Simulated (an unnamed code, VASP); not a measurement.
## SiAsPb in VASP and in the unnamed code

```
CELL_PARAMETERS angstrom
3.77402 0.00000 0.00000
0.00000 3.77402 0.00000
0.00000 0.00000 8.47456
ATOMIC_POSITIONS crystal
Si 0.00000 0.00000 0.00000
Si 0.50000 0.50000 0.00000
As 0.50000 0.00000 0.60900
As 0.00000 0.50000 0.39100
Pb 0.50000 0.00000 0.25600
Pb 0.00000 0.50000 0.74400
```

Alike in both runs: task relaxation of cell and atoms; functional PBE; k mesh 5 × 5 × 2; no spin polarisation.

|  | VASP | unnamed code |
| --- | --- | --- |
| version | VASP 6.6.1 | unnamed code |
| potentials or method | VASP PAW PBE potentials, release 64 (Si, As, Pb_d) | PAW plane waves |
| plane-wave cutoff (eV) | 600 | 420 |
| occupations | fermi-dirac, width 0.1 eV | fermi-dirac |
| valence electrons in the cell | 46 | 66 |

|  | VASP | unnamed code | unnamed code less VASP |
| --- | --- | --- | --- |
| gap on the k mesh at the Fermi level, each at its own relaxed structure (eV) | none | none | - |
| relaxed volume (Å³/atom) | 23.38 | 23.39 | +0.004 |
| relaxed length of the cell vector where the two differ most in proportion (Å) | 10.780 | 10.782 | +0.0028 |

A gap of «none» marks a metal or a gap that the smearing closes. VASP's potentials hold 46 valence electrons a cell and the unnamed code's 66, so a difference there can come from the potentials and not from the codes.

The k mesh is coarse, so the values compare programs but aren't converged. Spin-orbit coupling is off throughout. Noted on VASP's run: the volume moved by over 15 %.
